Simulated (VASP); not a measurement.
# O (C2/m) in VASP: notebook

Runs on O. Level: PBEsol. Tasks: single point.

Everything below comes from runs of VASP 6.6.1. Logs are shortened: lines on timing, memory, paths and dates and some standing lists are left out, and cuts for length are marked.

## 1. The cell of the first run

The structure is monoclinic, space group C2/m (No. 12). Conventional cell: a = 5.546 Å, b = 3.234 Å, c = 4.243 Å, α = 90.00°, β = 123.29°, γ = 90.00°. O (site symmetry m) has 1 O at 1.19 Å within 1.6 Å.

## 2. Single point, PBEsol

The input, INCAR:

```
SYSTEM = O
ALGO = Normal ; EDIFF = 1E-6
ENCUT = 600 ; GGA = PS
GGA_COMPAT = .FALSE. ; ISIF = 2
ISMEAR = -1 ; LASPH = .TRUE.
LCHARG = .FALSE. ; LREAL = .FALSE.
LWAVE = .FALSE. ; NBANDS = 13
NELM = 120 ; PREC = Accurate
SIGMA = 0.1
```

The input, KPOINTS:

```
k-points
0
G
  7 7 5
  0 0 0
```

The input, POSCAR:

```
O
1.0
    2.7732426968     -1.6168472261      0.0000000000
    2.7732426968      1.6168472261      0.0000000000
   -2.3288551911      0.0000000000      3.5470800787
O
2
Direct
    0.0254540000      0.0254540000      0.1555740000
    0.9745460000      0.9745460000      0.8444260000
```

Potentials or basis: VASP PAW PBE potentials, release 64 (O).

On the command line:

```bash
$ cat potpaw_PBE.64/O/POTCAR > POTCAR
$ mpirun -np 1 vasp_std > vasp.out
```

OUTCAR:

```text
SYSTEM = O
   EDIFF = 1E-6
   ENCUT = 600
   GGA = PS
   ISIF = 2
   ISMEAR = -1
   LASPH = .TRUE.
   LREAL = .FALSE.
   NELM = 120
   PREC = Accurate

 ion  position               nearest neighbor table
   1  0.025  0.025  0.156-   2 1.19
   2  0.975  0.975  0.844-   1 1.19

  LATTYP: Found a base centered monoclinic cell.
 ALAT       =     5.5464853936
 B/A-ratio  =     0.5830168517
 C/A-ratio  =     0.7650376927
 COS(beta)  =    -0.5488349735

  Lattice vectors:

 A1 = (   2.7732426968,  -1.6168472261,   0.0000000000)
 A2 = (   2.7732426968,   1.6168472261,   0.0000000000)
 A3 = (  -2.3288551911,   0.0000000000,   3.5470800787)

Analysis of symmetry for initial positions (statically):
=====================================================================
 Subroutine PRICEL returns:
 Original cell was already a primitive cell.

 Routine SETGRP: Setting up the symmetry group for a
 base centered monoclinic supercell.

 Subroutine GETGRP returns: Found  4 space group operations
 (whereof  4 operations were pure point group operations)
 out of a pool of  4 trial point group operations.

The static configuration has the point symmetry C_2h.

Analysis of symmetry for dynamics (positions and initial velocities):
=====================================================================
 Subroutine PRICEL returns:
 Original cell was already a primitive cell.

 Routine SETGRP: Setting up the symmetry group for a
 base centered monoclinic supercell.

 Subroutine GETGRP returns: Found  4 space group operations
 (whereof  4 operations were pure point group operations)
 out of a pool of  4 trial point group operations.

The dynamic configuration has the point symmetry C_2h.

 Subroutine INISYM returns: Found  4 space group operations
 (whereof  4 operations are pure point group operations),
 and found     1 'primitive' translations

----------------------------------------------------------------------------------------

                                     Primitive cell

  volume of cell :      31.8096

  direct lattice vectors                    reciprocal lattice vectors
     2.773242697 -1.616847226  0.000000000     0.180294354 -0.309243812  0.118373263
     2.773242697  1.616847226  0.000000000     0.180294354  0.309243812  0.118373263
    -2.328855191  0.000000000  3.547080079     0.000000000  0.000000000  0.281922025
[... 90 lines left out ...]
   ISIF   =      2    stress and relaxation
   ISYM   =      2    0-nonsym 1-usesym 2-fastsym
   POTIM  = 0.5000    time-step for ionic-motion
   TEBEG  =    0.0;   TEEND  =   0.0 temperature during run
   PSTRESS=    0.0 pullay stress
   NELECT =      12.0000    total number of electrons
   NUPDOWN=      -1.0000    fix difference up-down
   EMIN   =  10.00;   EMAX   =-10.00  energy-range for DOS
   EFERMI =   0.00;   METHOD = LEGACY
   ISMEAR =    -1;   SIGMA  =   0.10  broadening in eV -4-tet -1-fermi 0-gaus
   EFERMI_NEDOS =   21; number of points for ismear=-14 and -15
   IALGO  =     38    algorithm
   IMIX   =      4    mixing-type and parameters
     AMIX     =   0.40;   BMIX     =  1.00
     AMIX_MAG =   1.60;   BMIX_MAG =  1.00
  volume/ion in A,a.u.               =      15.90       107.33
  Fermi-wavevector in a.u.,A,eV,Ry     =   1.182903  2.235363 19.038096  1.399261
  Thomas-Fermi vector in A             =   2.319148
   LORBIT       =      0    0 simple, 1 ext, 2 COOP (PROOUT), +10 PAW based schemes
   GGA     = PS    functional components
   LHFCALC =     F    Hartree Fock is set to
   AEXX    =    0.0000 exact exchange contribution
   IVDW    =     0    specifies the selected vdW correction
   LEPSILON=     F    determine dielectric tensor
   LRPA    =     F    only Hartree local field effects (RPA)
 non-spin polarized calculation
  energy-cutoff  :      600.00
  volume of cell :       31.81
 maximum number of plane-waves:      1075
 NGX is ok and might be reduce to    28

 number of electron      11.9999998 magnetization

 Free energy of the ion-electron system (eV)
  ---------------------------------------------------
  ext. energy  EPLUGINS =         0.00000000
  ---------------------------------------------------
  free energy    TOTEN  =        -9.54812392 eV

  energy without entropy =       -9.38936423  energy(sigma->0) =       -9.46874407

 E-fermi :  -1.2161     XC(G=0):  -7.8942

 val. band max:       -1.2214444678   @ k =  -0.4286   0.4286   0.0000
 cond. band min:      -1.2134244131   @ k =   0.4286   0.2857   0.0000
 fundamental gap:      0.0080200546
 Fermi energy:        -1.2161391054

 k-point     1 :       0.0000    0.0000    0.0000
  band No.  band energies     occupation
      1     -28.7478      2.00000
      2     -14.8361      2.00000
      3      -9.4982      2.00000
      4      -8.0258      2.00000
      5      -7.9885      2.00000
      6      -1.3167      1.46437
      7      -0.9766      0.16709
      8       5.5383      0.00000
      9      10.2824      0.00000
     10      13.1954      0.00000
     11      14.5372      0.00000
     12      17.0702      0.00000
     13      18.2085      0.00000
[... 354 lines left out ...]
  band No.  band energies     occupation
      1     -28.6977      2.00000
      2     -15.1915      2.00000
      3      -9.0015      2.00000
      4      -8.1551      2.00000
      5      -8.1203      2.00000
      6      -1.0873      0.43218
      7      -0.8194      0.03713
      8       6.4181      0.00000
      9       8.3127      0.00000
     10      11.1391      0.00000
     11      15.1759      0.00000
     12      16.7508      0.00000
     13      18.1072      0.00000

 [... further k-points ...]

------------------------ aborting loop because EDIFF is reached ----------------------------------------

  FORCE on cell =-STRESS in cart. coord.  units (eV):
  Direction    XX          YY          ZZ          XY          YZ          ZX
  --------------------------------------------------------------------------------------
  -------------------------------------------------------------------------------------
  Total        0.4673343     -0.7701862      2.8495459      0.0000000      0.0000000     -1.1367668
  in kB       23.5385869    -38.7925636    143.5252723      0.0000000      0.0000000    -57.2564071
  external PRESSURE =      42.7570986 kB  Pullay stress =       0.0000000 kB

 VOLUME and BASIS-vectors are now :
 -----------------------------------------------------------------------------
  energy-cutoff  :      600.00
  volume of cell :       31.81
      direct lattice vectors                 reciprocal lattice vectors
     2.773242697 -1.616847226  0.000000000     0.180294354 -0.309243812  0.118373263
     2.773242697  1.616847226  0.000000000     0.180294354  0.309243812  0.118373263
    -2.328855191  0.000000000  3.547080079     0.000000000  0.000000000  0.281922025

 POSITION                                       TOTAL-FORCE (eV/Angst)
 -----------------------------------------------------------------------------------
     -0.22113      0.00000      0.55183        -1.059249      0.000000      3.095524
      3.43876      0.00000      2.99525         1.059249      0.000000     -3.095524
 -----------------------------------------------------------------------------------
    total drift:                                0.000000      0.000000      0.000000

  FREE ENERGIE OF THE ION-ELECTRON SYSTEM (eV)
  ---------------------------------------------------
  free  energy   TOTEN  =        -9.5481239169 eV

  energy  without entropy=       -9.3893642328  energy(sigma->0) =       -9.46874407
```

OSZICAR:

```text
N       E                     dE             d eps       ncg     rms          rms(c)
DAV:   1     0.452151589277E+02    0.45215E+02   -0.64445E+03  1888   0.913E+02
DAV:   2    -0.786635337671E+01   -0.53082E+02   -0.51101E+02  2547   0.188E+02
DAV:   3    -0.983993843807E+01   -0.19736E+01   -0.19192E+01  2187   0.334E+01
DAV:   4    -0.984759183569E+01   -0.76534E-02   -0.76503E-02  2127   0.252E+00
DAV:   5    -0.984762588010E+01   -0.34044E-04   -0.34044E-04  2167   0.163E-01    0.446E+00
DAV:   6    -0.960481224089E+01    0.24281E+00   -0.19082E-01  2082   0.412E+00    0.236E+00
DAV:   7    -0.954605351764E+01    0.58759E-01   -0.17855E-01  2122   0.389E+00    0.461E-01
DAV:   8    -0.954802065391E+01   -0.19671E-02   -0.17226E-02  1937   0.106E+00    0.103E-01
DAV:   9    -0.954810685252E+01   -0.86199E-04   -0.10879E-04  2272   0.102E-01    0.272E-02
DAV:  10    -0.954812144442E+01   -0.14592E-04   -0.26981E-05  2022   0.426E-02    0.103E-02
DAV:  11    -0.954812359586E+01   -0.21514E-05   -0.27888E-06  2112   0.148E-02    0.281E-03
DAV:  12    -0.954812391687E+01   -0.32101E-06   -0.98764E-07  1947   0.802E-03
   1 F= -.95481239E+01 E0= -.94687441E+01  d E =-.158760E+00
```

Run time: 40 s. Hardware: 1 thread of Intel Xeon (Emerald Rapids), shared host; peak memory 0.17 GiB.

What came out:

```yaml
Free_energy: -9.5481 eV
Pressure: 4.3 GPa
Largest_force: 3.272 eV/Å
Band_gap_on_the_k_mesh: zero (bands 6 and 7 overlap by 0.33 eV)
```

Forces in eV/Å, atoms in the order of the input:
```
O   -1.059  0.000  3.096
O    1.059  0.000 -3.096
```

Caveat: the standard files for N, O and F lose accuracy on very short bonds; spin is off for a triplet molecule; the stress differs along the axes, from -4 to 14 GPa; this functional lacks dispersion, which holds the molecules together, so the pressure and a relaxed volume are unreliable; the PAW data sets were made with another functional, which shifts forces and pressure a little.

## 3. Single point, PBEsol

This run uses another cell than the first one, of 18.67 Å³/atom.

The input, INCAR:

```
SYSTEM = O
ALGO = Normal
EDIFF = 1E-6
ENCUT = 600
GGA = PS
GGA_COMPAT = .False.
ISIF = 2
ISMEAR = -1
LASPH = .True.
LCHARG = .False.
LREAL = .False.
LWAVE = .False.
NBANDS = 13
NELM = 120
PREC = Accurate
SIGMA = 0.1
```

The input, KPOINTS:

```
k-points
0
Gamma
  7 7 5
  0 0 0
```

The input, POSCAR:

```
O
1.0
    2.9254983266     -1.7056148240      0.0000000000
    2.9254983266      1.7056148240      0.0000000000
   -2.4567132087      0.0000000000      3.7418206658
O
2
Direct
    0.0254540000      0.0254540000      0.1555740000
    0.9745460000      0.9745460000      0.8444260000
```

Potentials or basis: VASP PAW PBE potentials, release 64 (O).

On the command line:

```bash
$ cat potpaw_PBE.64/O/POTCAR > POTCAR
$ mpirun -np 1 vasp_std > vasp.out
```

Wall time 26 s (1 thread of Intel Xeon 8481C, shared host); peak memory 0.18 GiB.

It converged, with:

```
Free energy            : -9.5283 eV
Pressure               : -4.8 GPa
Largest force          : 1.783 eV/Å
Band gap on the k mesh : zero (bands 6 and 7 overlap by 0.24 eV)
```

Forces in eV/Å, atoms in the order of the input:
```
O    0.764  0.000 -1.610
O   -0.764  0.000  1.610
```

Stress tensor (GPa, compression positive):
```
 -1.84   0.00   3.86
  0.00  -2.52   0.00
  3.86   0.00 -10.16
```

Levels at points of the mesh, in eV from the Fermi level:
```tsv
k point	band 4	band 5	band 6	band 7	band 8	band 9
(0.00, 0.00, 0.00)	-5.81	-5.79	-0.07	0.17	6.61	9.50
```

Caveat: the standard files for N, O and F lose accuracy on very short bonds; spin is off for a triplet molecule; the stress differs along the axes, from -10 to -2 GPa; this functional lacks dispersion, which holds the molecules together, so the pressure and a relaxed volume are unreliable; the PAW data sets were made with another functional, which shifts forces and pressure a little.

## 4. Single point, PBEsol

This run uses another cell than the first one, of 16.60 Å³/atom.

The input, INCAR:

```
  PREC = Accurate
  ENCUT = 600
  EDIFF = 1E-6
  ISMEAR = -1
  SIGMA = 0.1
  LREAL = False
  LASPH = True
  NELM = 120
  ALGO = Normal
  ISIF = 2
  LWAVE = False
  LCHARG = False
  GGA = PS
  NBANDS = 13
  GGA_COMPAT = False
```

The input, KPOINTS:

```
regular mesh
0
Gamma
  7 7 5
```

The input, POSCAR:

```
O
1.0
    2.8128658030     -1.6399481647      0.0000000000
    2.8128658030      1.6399481647      0.0000000000
   -2.3621290464      0.0000000000      3.5977594983
O
2
Direct
    0.0254540000      0.0254540000      0.1555740000
    0.9745460000      0.9745460000      0.8444260000
```

On the command line:

```bash
$ cat potpaw_PBE.64/O/POTCAR > POTCAR
$ mpirun -np 1 vasp_std > vasp.out
```

It took 35 s on 1 thread of Intel Xeon 8481C, shared host; peak memory 0.17 GiB.

It converged, with:

| Quantity | Value |
| --- | --- |
| Free energy | -9.5746 eV |
| Pressure | 1.2 GPa |
| Largest force | 1.722 eV/Å |
| Band gap on the k mesh | zero (bands 6 and 7 overlap by 0.31 eV) |

Forces on the atoms (eV/Å):
```
O   -0.497  0.000  1.648
O    0.497  0.000 -1.648
```

Stress tensor (GPa, compression positive):
```
 0.95  0.00 -2.57
 0.00 -3.49  0.00
-2.57  0.00  6.24
```

Levels at points of the mesh, in eV from the Fermi level:
```csv
k point,band 3,band 4,band 5,band 6,band 7,band 8,band 9,band 10
"(0.00, 0.00, 0.00)",-8.03,-6.53,-6.50,-0.09,0.22,6.70,10.95,14.30
```

Caveat: the standard files for N, O and F lose accuracy on very short bonds; spin is off for a triplet molecule; the stress differs along the axes, from -3 to 6 GPa; this functional lacks dispersion, which holds the molecules together, so the pressure and a relaxed volume are unreliable; the PAW data sets were made with another functional, which shifts forces and pressure a little.

## 5. Overview

| cell | gap on the mesh (eV) | pressure (GPa) | largest force (eV/Å) |
| --- | --- | --- | --- |
| a = 3.210, b = 3.210, c = 4.243 Å, angles 118.3, 118.3, 60.5°, 2 atoms | none | 4.3 | 3.27 |
| a = 3.386, b = 3.386, c = 4.476 Å, angles 118.3, 118.3, 60.5°, 2 atoms | none | -4.8 | 1.78 |
| a = 3.256, b = 3.256, c = 4.304 Å, angles 118.3, 118.3, 60.5°, 2 atoms | none | 1.2 | 1.72 |

Alike in all rows: task single point; level PBEsol; potentials or basis VASP PAW PBE potentials, release 64 (O); no spin polarisation; k mesh 7 × 7 × 5; cutoff (eV) 600; smearing fermi-dirac 0.1 eV.

Caveats: the standard files for N, O and F lose accuracy on very short bonds; spin is off for a triplet molecule; this functional lacks dispersion, which holds the molecules together, so the pressure and a relaxed volume are unreliable; the PAW data sets were made with another functional, which shifts forces and pressure a little; the stress differs along the axes, from -4 to 14 GPa (at least some runs); the stress differs along the axes, from -10 to -2 GPa (at least some runs); the stress differs along the axes, from -3 to 6 GPa (at least some runs).

Total energies depend on the potentials used, so only differences within one code and one set of settings carry meaning.
